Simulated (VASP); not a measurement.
Wanted: the native input for a VASP 6.6.1 run.

```
Task                   : single point
Functional             : PBEsol
Potentials or basis    : VASP PAW PBE potentials, release 64 (Te, W_sv)
Cutoff                 : 400 eV
k mesh                 : 12 × 12 × 1
Occupations            : gaussian, width 0.04 eV
Spin                   : non-collinear spin, zero start, spin-orbit coupling
Starting moments       : [[0.0, 0.0, 0.0], [0.0, 0.0, 0.0], [0.0, 0.0, 0.0]] μB
Dipole correction      : yes
Further INCAR settings : ALGO = Normal; EDIFF = 1e-06; NBANDS = 39; NELMDL = -8
```

The structure of Te2W (r.aso) lies in POSCAR:

```
Te2W
1.0
    3.5248774977      0.0000000000      0.0000000000
   -1.7624387488      3.0526334582      0.0000000000
    0.0000000000      0.0000000000     24.7200000000
Te W
2 1
Direct
    0.6666666667      0.3333333333      0.3069340952
    0.6666666667      0.3333333333      0.4522832528
    0.3333333333      0.6666666667      0.3795529864
```

The input as run:

INCAR

```
ALGO = Normal ; DIPOL = 0.5 0.5 0.380
EDIFF = 1E-6 ; ENCUT = 400
GGA = PS ; GGA_COMPAT = False
IDIPOL = 3 ; ISIF = 2
ISMEAR = 0 ; LASPH = True
LCHARG = False ; LDIPOL = True
LMAXMIX = 4 ; LORBIT = 11
LORBMOM = True ; LREAL = False
LSORBIT = True ; LWAVE = False
MAGMOM = 0 0 0 0 0 0 0 0 0 ; NBANDS = 39
NELM = 200 ; NELMDL = -8
PREC = Accurate ; SIGMA = 0.04
```

KPOINTS

```
k-points
0
Gamma
  12 12 1
```

Potentials or basis: VASP PAW PBE potentials, release 64 (Te, W_sv).

Run with:

```sh
$ cat potpaw_PBE.64/Te/POTCAR potpaw_PBE.64/W_sv/POTCAR > POTCAR
$ mpirun -np 1 vasp_ncl > vasp.out
```

It gave:

| Item | Value |
| --- | --- |
| Largest force | 0.122 eV/Å |
| Net moment | 0.00 μB per cell |
| Valence electrons inside the program's atomic spheres | Te 3.45; W 11.97 |

Caveat: the PAW data sets were made with another functional, which shifts forces and pressure a little.

Wall time 15 min on 1 thread of Intel Xeon 6975P-C (shared host), peak memory 0.82 GiB.
